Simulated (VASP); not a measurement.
# GaP (F-43m) in VASP: notebook

Runs on GaP. Level: LDA. Tasks: single point, relaxation of cell and atoms.

Everything below comes from runs of VASP 6.6.1. Logs are shortened: lines on timing, memory, paths and dates and some standing lists are left out, and cuts for length are marked.

### Step 1. The cell of the first run

It takes space group F-43m (No. 216, cubic). Conventional cell: a = 5.391 Å, b = 5.391 Å, c = 5.391 Å, α = 90.00°, β = 90.00°, γ = 90.00°. Within 3.1 Å of Ga (site symmetry -43m) lie 4 P at 2.33 Å. Within 3.1 Å of P (site symmetry -43m) lie 4 Ga at 2.33 Å.

### Step 2. Single point, LDA

Input file INCAR:

```
SYSTEM = GaP
PREC = Accurate
ENCUT = 520
EDIFF = 1E-6
ISMEAR = 0
SIGMA = 0.02
LREAL = .FALSE.
LASPH = .TRUE.
NELM = 60
ALGO = Normal
ISIF = 2
LWAVE = .FALSE.
LCHARG = .FALSE.
NBANDS = 16
```

Input file KPOINTS:

```
Automatic mesh
0
G
  8 8 8
  0 0 0
```

Input file POSCAR:

```
GaP
1.0
    0.0000000000      2.6956532694      2.6956532694
    2.6956532694      0.0000000000      2.6956532694
    2.6956532694      2.6956532694      0.0000000000
Ga P
1 1
Direct
    0.0000000000      0.0000000000      0.0000000000
    0.7500000000      0.7500000000      0.7500000000
```

Potentials or basis: VASP PAW LDA potentials, release 64 (Ga_d, P).

Command:

```sh
cat potpaw_LDA.64/Ga_d/POTCAR potpaw_LDA.64/P/POTCAR > POTCAR
mpirun -np 1 vasp_std > vasp.out
```

OUTCAR:

```text
SYSTEM = GaP
   PREC = Accurate
   ENCUT = 520
   EDIFF = 1E-6
   ISMEAR = 0
   LREAL = .FALSE.
   LASPH = .TRUE.
   NELM = 60
   ISIF = 2

 ion  position               nearest neighbor table
   1  0.000  0.000  0.000-   2 2.33   2 2.33   2 2.33   2 2.33
   2  0.750  0.750  0.750-   1 2.33   1 2.33   1 2.33   1 2.33

  LATTYP: Found a face centered cubic cell.
 ALAT       =     5.3913065388

  Lattice vectors:

 A1 = (   0.0000000000,   2.6956532694,   2.6956532694)
 A2 = (   2.6956532694,   0.0000000000,   2.6956532694)
 A3 = (   2.6956532694,   2.6956532694,   0.0000000000)

Analysis of symmetry for initial positions (statically):
=====================================================================
 Subroutine PRICEL returns:
 Original cell was already a primitive cell.

 Routine SETGRP: Setting up the symmetry group for a
 face centered cubic supercell.

 Subroutine GETGRP returns: Found 24 space group operations
 (whereof 24 operations were pure point group operations)
 out of a pool of 48 trial point group operations.

The static configuration has the point symmetry T_d .

Analysis of symmetry for dynamics (positions and initial velocities):
=====================================================================
 Subroutine PRICEL returns:
 Original cell was already a primitive cell.

 Routine SETGRP: Setting up the symmetry group for a
 face centered cubic supercell.

 Subroutine GETGRP returns: Found 24 space group operations
 (whereof 24 operations were pure point group operations)
 out of a pool of 48 trial point group operations.

The dynamic configuration has the point symmetry T_d .

 Subroutine INISYM returns: Found 24 space group operations
 (whereof 24 operations are pure point group operations),
 and found     1 'primitive' translations

----------------------------------------------------------------------------------------

                                     Primitive cell

  volume of cell :      39.1762

  direct lattice vectors                    reciprocal lattice vectors
     0.000000000  2.695653269  2.695653269    -0.185483796  0.185483796  0.185483796
     2.695653269  0.000000000  2.695653269     0.185483796 -0.185483796  0.185483796
     2.695653269  2.695653269  0.000000000     0.185483796  0.185483796 -0.185483796

  length of vectors
     3.812229413  3.812229413  3.812229413     0.321267358  0.321267358  0.321267358

  position of ions in fractional coordinates (direct lattice)
     0.000000000  0.000000000  0.000000000
[... 72 lines left out ...]
   ISPIN  =      1    spin polarized calculation?
   LNONCOLLINEAR =      F non collinear calculations
   LSORBIT =      F    spin-orbit coupling
   LASPH  =      T    aspherical Exc in radial PAW
   ENCUT  =  520.0 eV  38.22 Ry    6.18 a.u.   7.09  7.09  7.09*2*pi/ulx,y,z
   NELM   =     60;   NELMIN=  2; NELMDL= -5     # of ELM steps
   EDIFF  = 0.1E-05   stopping-criterion for ELM
   LREAL  =      F    real-space projection
   EDIFFG = 0.1E-04   stopping-criterion for IOM
   NSW    =      0    number of steps for IOM
   IBRION =     -1    ionic relax: 0-MD 1-quasi-New 2-CG
   NFREE  =      0    steps in history (QN), initial steepest desc. (CG)
   ISIF   =      2    stress and relaxation
   ISYM   =      2    0-nonsym 1-usesym 2-fastsym
   POTIM  = 0.5000    time-step for ionic-motion
   TEBEG  =    0.0;   TEEND  =   0.0 temperature during run
   PSTRESS=    0.0 pullay stress
   NELECT =      18.0000    total number of electrons
   NUPDOWN=      -1.0000    fix difference up-down
   EMIN   =  10.00;   EMAX   =-10.00  energy-range for DOS
   EFERMI =   0.00;   METHOD = LEGACY
   ISMEAR =     0;   SIGMA  =   0.02  broadening in eV -4-tet -1-fermi 0-gaus
   EFERMI_NEDOS =   21; number of points for ismear=-14 and -15
   IALGO  =     38    algorithm
   IMIX   =      4    mixing-type and parameters
     AMIX     =   0.40;   BMIX     =  1.00
     AMIX_MAG =   1.60;   BMIX_MAG =  1.00
  volume/ion in A,a.u.               =      19.59       132.19
  Fermi-wavevector in a.u.,A,eV,Ry     =   1.263257  2.387209 21.712418  1.595818
  Thomas-Fermi vector in A             =   2.396623
   LORBIT       =      0    0 simple, 1 ext, 2 COOP (PROOUT), +10 PAW based schemes
   GGA     = CA    functional components
   LHFCALC =     F    Hartree Fock is set to
   AEXX    =    0.0000 exact exchange contribution
   IVDW    =     0    specifies the selected vdW correction
   LEPSILON=     F    determine dielectric tensor
   LRPA    =     F    only Hartree local field effects (RPA)
 non-spin polarized calculation
 Gauss-broadening in eV      SIGMA  =   0.02
  energy-cutoff  :      520.00
  volume of cell :       39.18
 maximum number of plane-waves:      1067
   NGX = 15   NGY = 15   NGZ = 15

 number of electron      17.9999998 magnetization

 Free energy of the ion-electron system (eV)
  ---------------------------------------------------
  ext. energy  EPLUGINS =         0.00000000
  ---------------------------------------------------
  free energy    TOTEN  =       -10.45076685 eV

  energy without entropy =      -10.45076685  energy(sigma->0) =      -10.45076685

 E-fermi :   4.9431     XC(G=0): -10.3108

 val. band max:        4.8484336967   @ k =   0.0000   0.0000   0.0000
 cond. band min:       6.2781379835   @ k =   0.5000   0.5000   0.0000
 fundamental gap:      1.4297042868
 Fermi energy:         4.9430680295

 k-point     1 :       0.0000    0.0000    0.0000
  band No.  band energies     occupation
      1      -9.9173      2.00000
      2      -9.9173      2.00000
      3      -9.9173      2.00000
      4      -9.8090      2.00000
      5      -9.8090      2.00000
      6      -7.9121      2.00000
[... 433 lines left out ...]
      3      -9.8703      2.00000
      4      -9.8150      2.00000
      5      -9.8010      2.00000
      6      -5.2877      2.00000
[... 8 lines left out ...]
     15      16.8443      0.00000
     16      17.4333      0.00000

 [... further k-points ...]
[... 5 lines left out ...]
  --------------------------------------------------------------------------------------
  -------------------------------------------------------------------------------------
  Total        0.0186806      0.0186806      0.0186806     -0.0000000      0.0000000      0.0000000
  in kB        0.7639740      0.7639740      0.7639740     -0.0000000      0.0000000      0.0000000
  external PRESSURE =       0.7639740 kB  Pullay stress =       0.0000000 kB

 VOLUME and BASIS-vectors are now :
 -----------------------------------------------------------------------------
  energy-cutoff  :      520.00
  volume of cell :       39.18
      direct lattice vectors                 reciprocal lattice vectors
     0.000000000  2.695653269  2.695653269    -0.185483796  0.185483796  0.185483796
     2.695653269  0.000000000  2.695653269     0.185483796 -0.185483796  0.185483796
     2.695653269  2.695653269  0.000000000     0.185483796  0.185483796 -0.185483796

 POSITION                                       TOTAL-FORCE (eV/Angst)
 -----------------------------------------------------------------------------------
      0.00000      0.00000      0.00000         0.000000      0.000000      0.000000
      4.04348      4.04348      4.04348        -0.000000     -0.000000     -0.000000
 -----------------------------------------------------------------------------------
    total drift:                               -0.000000     -0.000000     -0.000000

  FREE ENERGIE OF THE ION-ELECTRON SYSTEM (eV)
  ---------------------------------------------------
  free  energy   TOTEN  =       -10.4507668492 eV

  energy  without entropy=      -10.4507668492  energy(sigma->0) =      -10.45076685
```

OSZICAR:

```text
N       E                     dE             d eps       ncg     rms          rms(c)
DAV:   1     0.820497862010E+02    0.82050E+02   -0.91074E+03   960   0.163E+03
DAV:   2    -0.426276653510E+01   -0.86313E+02   -0.82220E+02  1040   0.321E+02
DAV:   3    -0.106776238409E+02   -0.64149E+01   -0.63931E+01  1168   0.673E+01
DAV:   4    -0.107830204014E+02   -0.10540E+00   -0.10537E+00  1128   0.924E+00
DAV:   5    -0.107851586881E+02   -0.21383E-02   -0.21382E-02  1192   0.119E+00    0.449E+00
DAV:   6    -0.105062495019E+02    0.27891E+00   -0.36638E-01  1416   0.106E+01    0.289E+00
DAV:   7    -0.104555045079E+02    0.50745E-01   -0.89713E-02  1272   0.212E+00    0.108E+00
DAV:   8    -0.104508044798E+02    0.47000E-02   -0.11803E-02  1112   0.120E+00    0.210E-01
DAV:   9    -0.104507621646E+02    0.42315E-04   -0.10134E-03  1328   0.411E-01    0.618E-02
DAV:  10    -0.104507609294E+02    0.12352E-05   -0.58382E-05  1424   0.903E-02    0.264E-02
DAV:  11    -0.104507671356E+02   -0.62062E-05   -0.99253E-06  1176   0.466E-02    0.857E-03
DAV:  12    -0.104507668492E+02    0.28638E-06   -0.53208E-07   808   0.867E-03
   1 F= -.10450767E+02 E0= -.10450767E+02  d E =-.124962E-13
```

Run time: 16 s. Hardware: 1 thread of Intel Xeon Platinum 8259CL at 2.50GHz (Skylake/Cascade Lake), shared host; peak memory 0.14 GiB.

What came out:

| Item | Value |
| --- | --- |
| Free energy | -10.4508 eV |
| Pressure | 0.1 GPa |
| Band gap on the k mesh | 1.43 eV (least direct gap 1.91 eV) |

Levels at points of the mesh, in eV from the valence-band top:
```
           k point  band 5  band 6  band 7  band 8  band 9  band 10  band 11  band 12  band 13  band 14
(0.00, 0.00, 0.00)  -14.66  -12.76    0.00    0.00    0.00     1.91     3.78     3.78     3.78     8.64
(0.50, 0.00, 0.00)  -14.65  -10.57   -6.90   -1.18   -1.18     1.62     4.62     4.62     8.11    10.88
(0.50, 0.50, 0.00)  -14.63   -9.60   -7.00   -2.82   -2.82     1.43     1.65    10.70    10.70    11.27
```

### Step 3. Relaxation of cell and atoms, LDA

This run uses another cell than the first one, of 20.25 Å³/atom.

Input file INCAR:

```
SYSTEM = GaP
ALGO = Normal
EDIFF = 1E-7
EDIFFG = -0.005
ENCUT = 600
GGA = CA
IBRION = 2
ISIF = 3
ISMEAR = 0
LASPH = .True.
LCHARG = .False.
LREAL = .False.
LWAVE = .False.
NELM = 80
NSW = 100
PREC = Accurate
SIGMA = 0.02
```

Input file KPOINTS:

```
k-points
0
Gamma
  8 8 8
  0 0 0
```

Input file POSCAR:

```
GaP
1.0
    0.0000000000      2.7258124900      2.7258124900
    2.7258124900      0.0000000000      2.7258124900
    2.7258124900      2.7258124900      0.0000000000
Ga P
1 1
Direct
    0.0000000000      0.0000000000      0.0000000000
    0.7500000000      0.7500000000      0.7500000000
```

Potentials or basis: VASP PAW LDA potentials, release 64 (Ga_d, P).

Command:

```sh
cat potpaw_LDA.64/Ga_d/POTCAR potpaw_LDA.64/P/POTCAR > POTCAR
mpirun -np 1 vasp_std > vasp.out
```

OUTCAR:

```text
SYSTEM = GaP
   EDIFF = 1E-7
   EDIFFG = -0.005
   ENCUT = 600
   GGA = CA
   IBRION = 2
   ISIF = 3
   ISMEAR = 0
   LASPH = .True.
   LREAL = .False.
   NELM = 80
   NSW = 100
   PREC = Accurate

 ion  position               nearest neighbor table
   1  0.000  0.000  0.000-   2 2.36   2 2.36   2 2.36   2 2.36
   2  0.750  0.750  0.750-   1 2.36   1 2.36   1 2.36   1 2.36

  LATTYP: Found a face centered cubic cell.
 ALAT       =     5.4516249800

  Lattice vectors:

 A1 = (   0.0000000000,   2.7258124900,   2.7258124900)
 A2 = (   2.7258124900,   0.0000000000,   2.7258124900)
 A3 = (   2.7258124900,   2.7258124900,   0.0000000000)

Analysis of symmetry for initial positions (statically):
=====================================================================
 Subroutine PRICEL returns:
 Original cell was already a primitive cell.

[... 258 lines left out ...]

 k-point     1 :       0.0000    0.0000    0.0000
  band No.  band energies     occupation
      1      -9.9272      2.00000
      2      -9.9272      2.00000
      3      -9.9272      2.00000
      4      -9.8191      2.00000
      5      -9.8191      2.00000
      6      -7.9149      2.00000
      7       4.8373      2.00000
      8       4.8373      2.00000
      9       4.8373      2.00000
     10       6.7383      0.00000
     11       8.6209      0.00000
     12       8.6209      0.00000
     13       8.6209      0.00000
[... 354 lines left out ...]
  band No.  band energies     occupation
      1     -10.0188      2.00000
      2      -9.8940      2.00000
      3      -9.8803      2.00000
      4      -9.8252      2.00000
      5      -9.8112      2.00000
      6      -5.2947      2.00000
      7      -1.8121      2.00000
      8       1.4777      2.00000
      9       2.7897      2.00000
     10       8.2720      0.00000
     11       8.9894      0.00000
     12      11.2983      0.00000
     13      12.7364      0.00000

 [... further k-points ...]
[... 5 lines left out ...]
  --------------------------------------------------------------------------------------
  -------------------------------------------------------------------------------------
  Total       -0.0018963     -0.0018963     -0.0018963      0.0000000     -0.0000000     -0.0000000
  in kB       -0.0774721     -0.0774721     -0.0774721      0.0000000     -0.0000000     -0.0000000
  external PRESSURE =      -0.0774721 kB  Pullay stress =       0.0000000 kB
[... 17 lines left out ...]
  FREE ENERGIE OF THE ION-ELECTRON SYSTEM (eV)
  ---------------------------------------------------
  free  energy   TOTEN  =       -10.4510935821 eV

  energy  without entropy=      -10.4510935821  energy(sigma->0) =      -10.45109358

 reached required accuracy - stopping structural energy minimisation
```

CONTCAR:

```text
GaP
   1.00000000000000
     0.0000000000000000    2.6965924381697208    2.6965924381697208
     2.6965924381697208   -0.0000000000000000    2.6965924381697208
     2.6965924381697208    2.6965924381697208    0.0000000000000000
  Ga              P
     1     1
Direct
     0.0000000000000000    0.0000000000000000    0.0000000000000000
     0.7500000000000000    0.7500000000000000    0.7500000000000000

  0.00000000E+00  0.00000000E+00  0.00000000E+00
  0.00000000E+00  0.00000000E+00  0.00000000E+00
```

It took 36 s on 1 thread of Intel Xeon Platinum 8259CL at 2.50GHz (Skylake/Cascade Lake), shared host; peak memory 0.17 GiB.

Results:

* Free energy: -10.4511 eV
* Relaxed volume: 19.61 Å³/atom
* Relaxed cell: a = 3.814 Å, b = 3.814 Å, c = 3.814 Å, α = 60.00°, β = 60.00°, γ = 60.00°
* Space group after relaxing (to 0.1 Å): F-43m (No. 216)
* Energy gained by relaxing: 5.6 meV/atom
* Ionic steps: 3
* Pressure after relaxing: 0.0 GPa
* Band gap on the k mesh: 1.43 eV (least direct gap 1.90 eV)

Step by step:
```
step  energy change (eV)  largest force (eV/Å)  pressure (GPa)  volume (Å³)
   1              0.0000                0.0000           -2.70        40.51
   2             -0.0078                0.0000            1.64        38.54
   3             -0.0112                0.0000           -0.01        39.22
```

Final structure:
```
Ga P
1.0
     0.00000    2.69659    2.69659
     2.69659    0.00000    2.69659
     2.69659    2.69659    0.00000
Ga P
1 1
Direct
  0.00000 0.00000 0.00000
  0.75000 0.75000 0.75000
```

Levels at points of the mesh, in eV from the valence-band top:
```
           k point  band 5  band 6  band 7  band 8  band 9  band 10  band 11  band 12  band 13
(0.00, 0.00, 0.00)  -14.66  -12.75    0.00    0.00    0.00     1.90     3.78     3.78     3.78
(0.50, 0.00, 0.00)  -14.65  -10.56   -6.89   -1.18   -1.18     1.61     4.62     4.62     8.11
(0.50, 0.50, 0.00)  -14.63   -9.60   -6.99   -2.82   -2.82     1.43     1.65    10.69    10.69
```

A k mesh can miss the band edges.
